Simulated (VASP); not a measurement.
TiN: single point with r2SCAN

TiN:

```
Ti N
1.0
     0.00000    2.16453    2.16453
     2.16453    0.00000    2.16453
     2.16453    2.16453    0.00000
Ti N
1 1
Direct
  0.50000 0.50000 0.50000
  0.00000 0.00000 0.00000
```

```json
{"Program": "VASP 6.6.1", "Task": "single point", "Functional": "r2SCAN", "Potentials or basis": "VASP PAW PBE potentials, release 64 (Ti_sv, N)", "Cutoff": "520 eV", "k mesh": "14 × 14 × 14", "Occupations": "gaussian, width 0.05 eV", "Spin": "collinear spin", "Starting moments": "[0.05, 0.0] μB", "Dipole correction": "no", "Further INCAR settings": "ALGO = Normal; EDIFF = 1e-07; NBANDS = 20"}
```

```yaml
Pressure: -16.1 GPa
Net_moment: 0.00 μB per cell
Valence_electrons_inside_the_program's_atomic_spheres: Ti 10.23; N 3.75
```

Levels at points of the mesh, in eV from the Fermi level:
Spin up:
```
           k point  band 6  band 7  band 8  band 9  band 10  band 11  band 12  band 13
(0.00, 0.00, 0.00)   -2.29   -2.29   -2.29   -0.58    -0.58    -0.58     0.52     0.52
(0.50, 0.00, 0.00)   -8.11   -5.57   -5.57    1.55     1.55     2.19     5.44     5.44
(0.50, 0.50, 0.00)   -6.10   -3.51   -3.51   -2.84     1.50     2.19     2.19     3.24
```
Spin down:
```
           k point  band 6  band 7  band 8  band 9  band 10  band 11  band 12  band 13
(0.00, 0.00, 0.00)   -2.29   -2.29   -2.29   -0.58    -0.58    -0.58     0.52     0.52
(0.50, 0.00, 0.00)   -8.11   -5.57   -5.57    1.55     1.55     2.19     5.44     5.44
(0.50, 0.50, 0.00)   -6.10   -3.51   -3.51   -2.84     1.50     2.19     2.19     3.24
```

Run time: 6.3 min on 1 thread of Intel(R) Xeon(R) Platinum 8488C (Sapphire Rapids), on a shared host, peak memory 0.2 GiB.

Caveat: the cell stands under tension; the PAW data sets were made with another functional, which shifts forces and pressure a little.
